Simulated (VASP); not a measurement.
A run of VASP 6.6.1:

INCAR

```
SYSTEM = WS3
PREC = Accurate
ENCUT = 500
EDIFF = 1E-6
ISMEAR = 0
SIGMA = 0.15
LREAL = .FALSE.
LASPH = .TRUE.
NELM = 120
ALGO = Normal
ISIF = 2
LWAVE = .FALSE.
LCHARG = .FALSE.
GGA = PE
NBANDS = 24
GGA_COMPAT = .FALSE.
```

File KPOINTS:

```
Automatic mesh
0
G
  5 5 2
  0 0 0
```

File POSCAR:

```
WS3
1.0
    1.5586314917     -2.2337144017      0.0000000000
    1.5586314917      2.2337144017      0.0000000000
    0.0000000000      0.0000000000     10.0756020920
W S
1 3
Direct
    0.0000000000      0.0000000000      0.0000000000
    0.5000000000      0.5000000000      0.8013378512
    0.0000000000      0.0000000000      0.5000000000
    0.5000000000      0.5000000000      0.1986621488
```

Potentials or basis: VASP PAW PBE potentials, release 64 (W_sv, S).

Run with:

```sh
$ cat potpaw_PBE.64/W_sv/POTCAR potpaw_PBE.64/S/POTCAR > POTCAR
$ mpirun -np 1 vasp_std > vasp.out
```

Hardware: 1 thread of Intel Xeon 8259CL, with other jobs on the host.

Task: Estimate the wall time of this run.

Result: Run time: 41 s on 1 thread of Intel Xeon 8259CL (shared host), peak memory 0.18 GiB. Counts: scf iterations 17, k points 18.
